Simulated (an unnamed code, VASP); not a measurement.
## TiO2 in VASP and in the unnamed code

```
Ti O
1.0
    -1.89369    1.89369    4.78560
     1.89369   -1.89369    4.78560
     1.89369    1.89369   -4.78560
Ti O
2 4
Direct
  0.00000 0.00000 0.00000
  0.75000 0.25000 0.50000
  0.20811 0.20811 0.00000
  0.95811 0.45811 0.50000
  0.54189 0.04189 0.50000
  0.79189 0.79189 0.00000
```

Alike in both runs: functional PBE; dispersion D3(BJ); k mesh 10 × 10 × 10; occupations gaussian, width 0.02 eV; no spin polarisation.

The unnamed code relaxed the structure, and its values are those at the end. VASP's run is a single point on that final structure, the one shown.

|  | VASP | unnamed code |
| --- | --- | --- |
| version | VASP 6.6.1 | unnamed code |
| potentials or method | VASP PAW PBE potentials, release 64 (Ti_sv, O) | scalar-relativistic, plane waves, PAW |
| plane-wave cutoff (eV) | 520 | 420 |
| valence electrons in the cell | 48 | 48 |

The unnamed code gave:

```
gap on the k mesh at the Fermi level (eV) : 2.12
least direct gap on the mesh (eV)         : 2.45
pressure (GPa)                            : 0.0
rms of the force components (eV/Å)        : 0.000
```

Problem. Which values does VASP return?

Solution. gap on the k mesh at the Fermi level (eV): 2.10; least direct gap on the mesh (eV): 2.43; pressure (GPa): 0.7; rms of the force components (eV/Å): 0.009.

Time and hardware:

|  | VASP | unnamed code |
| --- | --- | --- |
| wall time | not given | 13 s |
| run on | 1 core | 8 threads |
| processor | Intel Xeon Platinum 8559C (Emerald Rapids) | Arm Neoverse V2 |
| launch command | `mpirun -np 1 vasp_std > vasp.out` | `dft run input.yaml --threads 8 --pin off --max-ram 20480MiB --backend cpu --events-out ev --progress --plain --runs-dir out` |

Each run was timed once on a host shared with other jobs, which can slow it. The unnamed code's time covers its whole relaxation, of 8 steps. The unnamed code was a development build.
